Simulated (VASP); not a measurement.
The system is CrN2.

```xyz
6
Lattice="3.9018 0.0000 0.0000 0.0000 4.8095 0.0000 0.0000 0.0000 2.7842" Properties=species:S:1:pos:R:3 pbc="T T T"
Cr    0.0000    0.0000    0.0000
Cr    1.9509    2.4048    1.3921
N     3.3796    2.8317    0.0000
N     0.5222    1.9778    0.0000
N     1.4287    4.3825    1.3921
N     2.4731    0.4270    1.3921
```

- Program: VASP 6.6.1
- Task: relaxation of cell and atoms
- Functional: PBEsol
- Potentials or basis: VASP PAW PBE potentials, release 64 (Cr_pv, N)
- Cutoff: 600 eV
- k mesh: 7 × 6 × 10
- Occupations: fermi-dirac, width 0.05 eV
- Spin: collinear spin, ferromagnetic start
- Starting moments: [3.0, 3.0, 0.0, 0.0, 0.0, 0.0] μB

At the start: pressure -10.0 GPa; volume 8.71 Å³/atom.

Q: Where does the relaxation end?

A: Over 8 steps the energy falls by 12.0 meV/atom and the volume is 8.35 Å³/atom (-4.1 %); space group Pnnm (No. 58, to 0.1 Å) before and after; moment 4.18 μB per cell.

The path:
| step | energy change (eV) | largest force (eV/Å) | pressure (GPa) | volume (Å³) |
| --- | --- | --- | --- | --- |
| 1 | 0.0000 | 0.1114 | -9.99 | 52.25 |
| 2 | 0.0150 | 0.8213 | 13.21 | 48.25 |
| 3 | -0.0643 | 0.4368 | 0.09 | 50.30 |
| 4 | -0.0534 | 0.6713 | 0.09 | 49.79 |
| 5 | -0.0715 | 0.0239 | -0.03 | 50.11 |
| 6 | -0.0715 | 0.0180 | -0.06 | 50.11 |
| 7 | -0.0717 | 0.0039 | -0.01 | 50.09 |
| 8 | -0.0718 | 0.0093 | -0.01 | 50.08 |

Final structure:
```cif
data_structure
_symmetry_space_group_name_H-M 'P 1'
_symmetry_Int_Tables_number 1
_cell_length_a 3.8555
_cell_length_b 4.7421
_cell_length_c 2.7391
_cell_angle_alpha 90.000
_cell_angle_beta 90.000
_cell_angle_gamma 90.000
_cell_volume 50.08
loop_
_atom_site_label
_atom_site_type_symbol
_atom_site_fract_x
_atom_site_fract_y
_atom_site_fract_z
_atom_site_occupancy
Cr1 Cr 0.00000 0.00000 0.00000 1
Cr2 Cr 0.50000 0.50000 0.50000 1
N1 N 0.86441 0.58984 0.00000 1
N2 N 0.13559 0.41016 0.00000 1
N3 N 0.36441 0.91016 0.50000 1
N4 N 0.63559 0.08984 0.50000 1
```

Caveat: the PAW data sets were made with another functional, which shifts forces and pressure a little; the run started ferromagnetic, and an antiferromagnetic order may lie lower in energy.

Time and hardware: the PBEsol cell relaxation behind this (6 atoms in its input) took 30 min of wall time on one MPI rank of AMD EPYC 7R43 (Zen 3). The command was `mpirun -np 1 vasp_std > vasp.out`. The host was shared with other jobs, which can slow a run.
